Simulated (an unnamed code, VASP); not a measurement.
HfSnO4: VASP beside the unnamed code

```
Hf Sn O
1.0
     3.54574   -3.54574    0.00000
     3.54574    3.54574    0.00000
     0.00000    0.00000    3.33920
Hf Sn O
1 1 4
Direct
  0.00000 0.00000 0.00000
  0.50000 0.50000 0.50000
  0.19496 0.19496 0.50000
  0.69496 0.30504 0.00000
  0.30504 0.69496 0.00000
  0.80504 0.80504 0.50000
```

Alike in both runs: task single point; functional PBE; k mesh 4 × 4 × 6; occupations gaussian, width 0.1 eV; no spin polarisation.

|  | VASP | unnamed code |
| --- | --- | --- |
| version | VASP 6.6.1 | unnamed code |
| potentials or method | VASP PAW PBE potentials, release 64 (Hf_pv, Sn_d, O) | scalar-relativistic, plane waves, PAW |
| plane-wave cutoff (eV) | 520 | 420 |
| valence electrons in the cell | 48 | 64 |

VASP gave:

| Property | Result |
| --- | --- |
| gap on the k mesh at the Fermi level (eV) | 1.37 |
| least direct gap on the mesh (eV) | 1.37 |
| pressure (GPa) | -16.2 |
| traceless stress, the component that is largest in VASP (GPa) | -3.57 |
| rms of the force components (eV/Å) | 0.260 |

Task: Which values does the unnamed code return?

Result: gap on the k mesh at the Fermi level (eV): 1.39; least direct gap on the mesh (eV): 1.39; pressure (GPa): -15.2; traceless stress, the component that is largest in VASP (GPa): -3.41; rms of the force components (eV/Å): 0.203.

Atom by atom the forces differ by 0.082 eV/Å (rms over components). VASP's potentials hold 48 valence electrons a cell and the unnamed code's 64, so a difference there can come from the potentials and not from the codes.

Neither program's run includes spin-orbit coupling.

Cost of the runs:

|  | VASP | unnamed code |
| --- | --- | --- |
| wall time | not given | 2 s |
| run on | 1 core | 1 thread |
| processor | Intel Xeon 8481C | AMD EPYC 9R45 (Zen 5) |
| launch command | `mpirun -np 1 vasp_std > vasp.out` | `dft run input.yaml --threads 1 --pin off --max-ram 2560MiB --backend cpu --events-out ev --progress --plain --runs-dir out` |

Each time is that of a single run on a host shared with other jobs, which can slow it. A time includes anything else that the run computed. The unnamed code was a development build. These times show the scale of the cost.
